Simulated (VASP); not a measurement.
Ni, 4 atoms in the cell. The typed cell holds 4 atoms: a = 3.606 Å, b = 3.899 Å, c = 3.597 Å, α = 91.13°, β = 94.68°, γ = 89.69°. 

```yaml
Program: VASP 6.6.1
Task: single point
Functional: PBE
Potentials_or_basis: VASP PAW PBE potentials, release 64 (Ni)
Cutoff: 600 eV
k_mesh: 2 × 2 × 2, shifted
Occupations: fermi-dirac, width 0.15 eV
Spin: collinear spin, ferromagnetic start
Starting_moments: "[2.0, 2.0, 2.0, 2.0] μB"
Dipole_correction: no
Further_INCAR_settings: ALGO = Normal; EDIFF = 1e-06; NBANDS = 32
```

Potentials or basis: VASP PAW PBE potentials, release 64 (Ni).

The run is started by

```bash
$ cat potpaw_PBE.64/Ni/POTCAR > POTCAR
$ mpirun -np 1 vasp_std > vasp.out
```

Hardware: 1 thread of Intel(R) Xeon(R) Processor (Emerald Rapids) (shared host).

Question: Estimate the wall time of this run.

Answer: Wall time 33 s on 1 thread of Intel(R) Xeon(R) Processor (Emerald Rapids), with other jobs on the host, peak memory 0.19 GiB. Counts: scf iterations 17, k points 4.
